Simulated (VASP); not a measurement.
# Cr (Fd-3m) in VASP: single point with PBEsol

Aim: the single point of Cr with PBEsol.

All numbers are computed with VASP 6.6.1; they aren't measurements. Logs are shortened: lines on timing, memory, paths and dates and some standing lists are left out, and cuts for length are marked.

**1. The cell of the first run**

The structure is cubic, space group Fd-3m (No. 227). Conventional cell: a = 5.017 Å, b = 5.017 Å, c = 5.017 Å, α = 90.00°, β = 90.00°, γ = 90.00°. Within 2.9 Å of Cr (site symmetry -43m) lie 4 Cr at 2.17 Å.

**2. Single point, PBEsol**

File INCAR:

```
SYSTEM = Cr
PREC = Accurate
ENCUT = 520
EDIFF = 1E-7
ISMEAR = -1
SIGMA = 0.13605693000000002
LREAL = .FALSE.
LASPH = .TRUE.
NELM = 100
ALGO = Normal
ISIF = 2
LWAVE = .FALSE.
LCHARG = .FALSE.
GGA = PS
NBANDS = 19
```

File KPOINTS:

```
regular mesh
0
G
  9 9 9
  0 0 0
```

File POSCAR:

```
Cr
1.0
    0.0000000000      2.5083984217      2.5083984217
    2.5083984217      0.0000000000      2.5083984217
    2.5083984217      2.5083984217      0.0000000000
Cr
2
Direct
    0.0000000000      0.0000000000      0.0000000000
    0.2500000000      0.2500000000      0.2500000000
```

Potentials or basis: VASP PAW PBE potentials, release 64 (Cr_pv).

Run with:

```bash
cat potpaw_PBE.64/Cr_pv/POTCAR > POTCAR
mpirun -np 1 vasp_std > vasp.out
```

OUTCAR:

```text
SYSTEM = Cr
   PREC = Accurate
   ENCUT = 520
   EDIFF = 1E-7
   ISMEAR = -1
   LREAL = .FALSE.
   LASPH = .TRUE.
   NELM = 100
   ISIF = 2
   GGA = PS

 ion  position               nearest neighbor table
   1  0.000  0.000  0.000-   2 2.17   2 2.17   2 2.17   2 2.17
   2  0.250  0.250  0.250-   1 2.17   1 2.17   1 2.17   1 2.17

  LATTYP: Found a face centered cubic cell.
 ALAT       =     5.0167968434

  Lattice vectors:

 A1 = (   0.0000000000,   2.5083984217,   2.5083984217)
 A2 = (   2.5083984217,   0.0000000000,   2.5083984217)
 A3 = (   2.5083984217,   2.5083984217,   0.0000000000)

Analysis of symmetry for initial positions (statically):
=====================================================================
 Subroutine PRICEL returns:
 Original cell was already a primitive cell.

 Routine SETGRP: Setting up the symmetry group for a
 face centered cubic supercell.

 Subroutine GETGRP returns: Found 48 space group operations
 (whereof 24 operations were pure point group operations)
 out of a pool of 48 trial point group operations.

The static configuration has the point symmetry T_d .
 The point group associated with its full space group is O_h .

Analysis of symmetry for dynamics (positions and initial velocities):
=====================================================================
 Subroutine PRICEL returns:
 Original cell was already a primitive cell.

 Routine SETGRP: Setting up the symmetry group for a
 face centered cubic supercell.

 Subroutine GETGRP returns: Found 48 space group operations
 (whereof 24 operations were pure point group operations)
 out of a pool of 48 trial point group operations.

The dynamic configuration has the point symmetry T_d .
 The point group associated with its full space group is O_h .

 Subroutine INISYM returns: Found 48 space group operations
 (whereof 24 operations are pure point group operations),
 and found     1 'primitive' translations

----------------------------------------------------------------------------------------

                                     Primitive cell

  volume of cell :      31.5660

  direct lattice vectors                    reciprocal lattice vectors
     0.000000000  2.508398422  2.508398422    -0.199330376  0.199330376  0.199330376
     2.508398422  0.000000000  2.508398422     0.199330376 -0.199330376  0.199330376
     2.508398422  2.508398422  0.000000000     0.199330376  0.199330376 -0.199330376

  length of vectors
     3.547411068  3.547411068  3.547411068     0.345250338  0.345250338  0.345250338

  position of ions in fractional coordinates (direct lattice)
     0.000000000  0.000000000  0.000000000
     0.250000000  0.250000000  0.250000000

  ion indices of the primitive-cell ions
   primitive index   ion index
                 1           1
                 2           2

----------------------------------------------------------------------------------------

 KPOINTS: regular mesh

Automatic generation of k-mesh.
 Grid dimensions read from file:
 generate k-points for:    9    9    9

 Generating k-lattice:

  Cartesian coordinates                     Fractional coordinates (reciprocal lattice)
    -0.022147820  0.022147820  0.022147820     0.111111111  0.000000000  0.000000000
     0.022147820 -0.022147820  0.022147820     0.000000000  0.111111111  0.000000000
     0.022147820  0.022147820 -0.022147820     0.000000000  0.000000000  0.111111111

  Length of vectors
     0.038361149  0.038361149  0.038361149

  Shift w.r.t. Gamma in fractional coordinates (k-lattice)
     0.000000000  0.000000000  0.000000000

 Subroutine IBZKPT returns following result:
 ===========================================

 Found     35 irreducible k-points:

 Following reciprocal coordinates:
            Coordinates               Weight
  0.000000  0.000000  0.000000      1.000000
  0.111111  0.000000  0.000000      8.000000
  0.222222  0.000000  0.000000      8.000000
  0.333333  0.000000  0.000000      8.000000
  0.444444  0.000000  0.000000      8.000000
  0.111111  0.111111  0.000000      6.000000
[... 16 lines left out ...]
 -0.333333  0.333333  0.000000     12.000000
  0.444444  0.444444  0.000000      6.000000
 [... further k-points ...]
   k-points           NKPTS =     35   k-points in BZ     NKDIM =     35   number of bands    NBANDS=     19
   number of dos      NEDOS =    301   number of ions     NIONS =      2
   total plane-waves  NPLWV =  21952
   dimension x,y,z NGX =    28 NGY =   28 NGZ =   28
   dimension x,y,z NGXF=    56 NGYF=   56 NGZF=   56
   ions per type =               2
   NGX,Y,Z   is equivalent  to a cutoff of  13.12, 13.12, 13.12 a.u.
   NGXF,Y,Z  is equivalent  to a cutoff of  26.24, 26.24, 26.24 a.u.
 SYSTEM =  Cr
   PREC   = accura    normal or accurate (medium, high low for compatibility)
   ISTART =      0    job   : 0-new  1-cont  2-samecut
   ICHARG =      2    charge: 1-file 2-atom 10-const
   ISPIN  =      1    spin polarized calculation?
   LNONCOLLINEAR =      F non collinear calculations
   LSORBIT =      F    spin-orbit coupling
   LASPH  =      T    aspherical Exc in radial PAW
   ENCUT  =  520.0 eV  38.22 Ry    6.18 a.u.   6.60  6.60  6.60*2*pi/ulx,y,z
   NELM   =    100;   NELMIN=  2; NELMDL= -5     # of ELM steps
   EDIFF  = 0.1E-06   stopping-criterion for ELM
   LREAL  =      F    real-space projection
   EDIFFG = 0.1E-05   stopping-criterion for IOM
   NSW    =      0    number of steps for IOM
   IBRION =     -1    ionic relax: 0-MD 1-quasi-New 2-CG
   NFREE  =      0    steps in history (QN), initial steepest desc. (CG)
   ISIF   =      2    stress and relaxation
   ISYM   =      2    0-nonsym 1-usesym 2-fastsym
   POTIM  = 0.5000    time-step for ionic-motion
   TEBEG  =    0.0;   TEEND  =   0.0 temperature during run
   PSTRESS=    0.0 pullay stress
   NELECT =      24.0000    total number of electrons
   NUPDOWN=      -1.0000    fix difference up-down
   EMIN   =  10.00;   EMAX   =-10.00  energy-range for DOS
   EFERMI =   0.00;   METHOD = LEGACY
   ISMEAR =    -1;   SIGMA  =   0.14  broadening in eV -4-tet -1-fermi 0-gaus
   EFERMI_NEDOS =   21; number of points for ismear=-14 and -15
   IALGO  =     38    algorithm
   IMIX   =      4    mixing-type and parameters
     AMIX     =   0.40;   BMIX     =  1.00
     AMIX_MAG =   1.60;   BMIX_MAG =  1.00
  volume/ion in A,a.u.               =      15.78       106.51
  Fermi-wavevector in a.u.,A,eV,Ry     =   1.494189  2.823607 30.376358  2.232599
  Thomas-Fermi vector in A             =   2.606493
   LORBIT       =      0    0 simple, 1 ext, 2 COOP (PROOUT), +10 PAW based schemes
   GGA     = PS    functional components
   LHFCALC =     F    Hartree Fock is set to
   AEXX    =    0.0000 exact exchange contribution
   IVDW    =     0    specifies the selected vdW correction
   LEPSILON=     F    determine dielectric tensor
   LRPA    =     F    only Hartree local field effects (RPA)
 non-spin polarized calculation
  energy-cutoff  :      520.00
  volume of cell :       31.57
 maximum number of plane-waves:       869
   NGX = 13   NGY = 13   NGZ = 13

 number of electron      24.0000013 magnetization

 Free energy of the ion-electron system (eV)
  ---------------------------------------------------
  ext. energy  EPLUGINS =         0.00000000
  ---------------------------------------------------
  free energy    TOTEN  =       -16.06346593 eV

  energy without entropy =      -15.82911806  energy(sigma->0) =      -15.94629199

 E-fermi :   6.6022     XC(G=0): -11.7249

 val. band max:        6.5534667321   @ k =  -0.4444   0.4444   0.0000
 cond. band min:       6.6039824972   @ k =  -0.4444   0.4444   0.0000
 fundamental gap:      0.0505157651
 Fermi energy:         6.6021728705

 k-point     1 :       0.0000    0.0000    0.0000
  band No.  band energies     occupation
      1     -35.9603      2.00000
      2     -35.9603      2.00000
      3     -35.9603      2.00000
      4     -35.0497      2.00000
      5     -35.0497      2.00000
      6     -35.0497      2.00000
[... 11 lines left out ...]
     18      14.9975      0.00000
     19      14.9982      0.00000

 k-point     2 :       0.1111    0.0000    0.0000
  band No.  band energies     occupation
      1     -35.9748      2.00000
      2     -35.9748      2.00000
      3     -35.9614      2.00000
      4     -35.0517      2.00000
      5     -35.0349      2.00000
      6     -35.0349      2.00000
[... 11 lines left out ...]
     18      14.9974      0.00000
     19      14.9981      0.00000

 k-point     3 :       0.2222    0.0000    0.0000
  band No.  band energies     occupation
      1     -36.0097      2.00000
      2     -36.0097      2.00000
      3     -35.9650      2.00000
      4     -35.0557      2.00000
      5     -34.9992      2.00000
      6     -34.9992      2.00000
[... 11 lines left out ...]
     18      14.9975      0.00000
     19      14.9997      0.00000

 k-point     4 :       0.3333    0.0000    0.0000
  band No.  band energies     occupation
      1     -36.0466      2.00000
      2     -36.0466      2.00000
      3     -35.9707      2.00000
      4     -35.0584      2.00000
      5     -34.9615      2.00000
      6     -34.9615      2.00000
[... 11 lines left out ...]
     18      12.8582      0.00000
     19      14.9979      0.00000

 k-point     5 :       0.4444    0.0000    0.0000
  band No.  band energies     occupation
      1     -36.0693      2.00000
      2     -36.0693      2.00000
      3     -35.9752      2.00000
      4     -35.0593      2.00000
      5     -34.9382      2.00000
      6     -34.9382      2.00000
[... 11 lines left out ...]
     18      11.1124      0.00000
     19      14.9979      0.00000

 k-point     6 :       0.1111    0.1111    0.0000
  band No.  band energies     occupation
      1     -35.9922      2.00000
      2     -35.9922      2.00000
      3     -35.9341      2.00000
      4     -35.0799      2.00000
      5     -35.0174      2.00000
      6     -35.0174      2.00000
[... 11 lines left out ...]
     18      14.9974      0.00000
     19      14.9981      0.00000

 k-point     7 :       0.2222    0.1111    0.0000
  band No.  band energies     occupation
      1     -36.0288      2.00000
      2     -36.0283      2.00000
      3     -35.9139      2.00000
      4     -35.1047      2.00000
      5     -34.9816      2.00000
      6     -34.9807      2.00000
[... 11 lines left out ...]
     18      14.9974      0.00000
     19      14.9981      0.00000

 k-point     8 :       0.3333    0.1111    0.0000
  band No.  band energies     occupation
      1     -36.0745      2.00000
      2     -36.0645      2.00000
      3     -35.9012      2.00000
      4     -35.1220      2.00000
      5     -34.9437      2.00000
      6     -34.9387      2.00000
[... 256 lines left out ...]
 k-point    20 :       0.3333    0.3333    0.0000
  band No.  band energies     occupation
      1     -36.1376      2.00000
      2     -36.1376      2.00000
      3     -35.7429      2.00000
      4     -35.2925      2.00000
      5     -34.8697      2.00000
      6     -34.8697      2.00000
[... 11 lines left out ...]
     18      14.2699      0.00000
     19      14.2699      0.00000

 k-point    21 :       0.4444    0.3333    0.0000
  band No.  band energies     occupation
      1     -36.1716      2.00000
      2     -36.1583      2.00000
      3     -35.6789      2.00000
      4     -35.3576      2.00000
      5     -34.8485      2.00000
      6     -34.8386      2.00000
[... 11 lines left out ...]
     18      12.5798      0.00000
     19      13.1350      0.00000

 k-point    22 :      -0.4444    0.3333    0.0000
  band No.  band energies     occupation
      1     -36.2026      2.00000
      2     -36.1552      2.00000
      3     -35.6449      2.00000
      4     -35.3868      2.00000
      5     -34.8514      2.00000
      6     -34.8144      2.00000
[... 11 lines left out ...]
     18      10.7686      0.00000
     19      12.1160      0.00000

 k-point    23 :      -0.3333    0.3333    0.0000
  band No.  band energies     occupation
      1     -36.2103      2.00000
      2     -36.1293      2.00000
      3     -35.6991      2.00000
      4     -35.3273      2.00000
      5     -34.8774      2.00000
      6     -34.8112      2.00000
[... 11 lines left out ...]
     18      11.3057      0.00000
     19      11.8480      0.00000

 k-point    24 :       0.4444    0.4444    0.0000
  band No.  band energies     occupation
      1     -36.1808      2.00000
      2     -36.1808      2.00000
      3     -35.5992      2.00000
      4     -35.4432      2.00000
      5     -34.8257      2.00000
      6     -34.8257      2.00000
[... 11 lines left out ...]
     18      11.7643      0.00000
     19      12.6733      0.00000

 [... further k-points ...]

------------------------ aborting loop because EDIFF is reached ----------------------------------------

  FORCE on cell =-STRESS in cart. coord.  units (eV):
  Direction    XX          YY          ZZ          XY          YZ          ZX
  --------------------------------------------------------------------------------------
  -------------------------------------------------------------------------------------
  Total        0.0764852      0.0764852      0.0764852      0.0000000      0.0000000      0.0000000
  in kB        3.8821171      3.8821171      3.8821171      0.0000000      0.0000000      0.0000000
  external PRESSURE =       3.8821171 kB  Pullay stress =       0.0000000 kB

 VOLUME and BASIS-vectors are now :
 -----------------------------------------------------------------------------
  energy-cutoff  :      520.00
  volume of cell :       31.57
      direct lattice vectors                 reciprocal lattice vectors
     0.000000000  2.508398422  2.508398422    -0.199330376  0.199330376  0.199330376
     2.508398422  0.000000000  2.508398422     0.199330376 -0.199330376  0.199330376
     2.508398422  2.508398422  0.000000000     0.199330376  0.199330376 -0.199330376

 POSITION                                       TOTAL-FORCE (eV/Angst)
 -----------------------------------------------------------------------------------
      0.00000      0.00000      0.00000        -0.000000     -0.000000     -0.000000
      1.25420      1.25420      1.25420         0.000000      0.000000      0.000000
 -----------------------------------------------------------------------------------
    total drift:                                0.000000      0.000000      0.000000

  FREE ENERGIE OF THE ION-ELECTRON SYSTEM (eV)
  ---------------------------------------------------
  free  energy   TOTEN  =       -16.0634659274 eV

  energy  without entropy=      -15.8291180557  energy(sigma->0) =      -15.94629199
```

It took 15 s on 1 thread of Intel Xeon Platinum 8488C (Sapphire Rapids), shared host; peak memory 0.16 GiB.

Results:

```
Free energy            : -16.0635 eV
Pressure               : 0.4 GPa
Band gap on the k mesh : zero (band 12 reaches 6.88 eV, above the bottom of band 13 at 6.33 eV)
```

Caveat: the PAW data sets were made with another functional, which shifts forces and pressure a little; the run has no spin polarisation. Spin polarisation is off, so any magnetic state and its effect on volume and gap are missing.
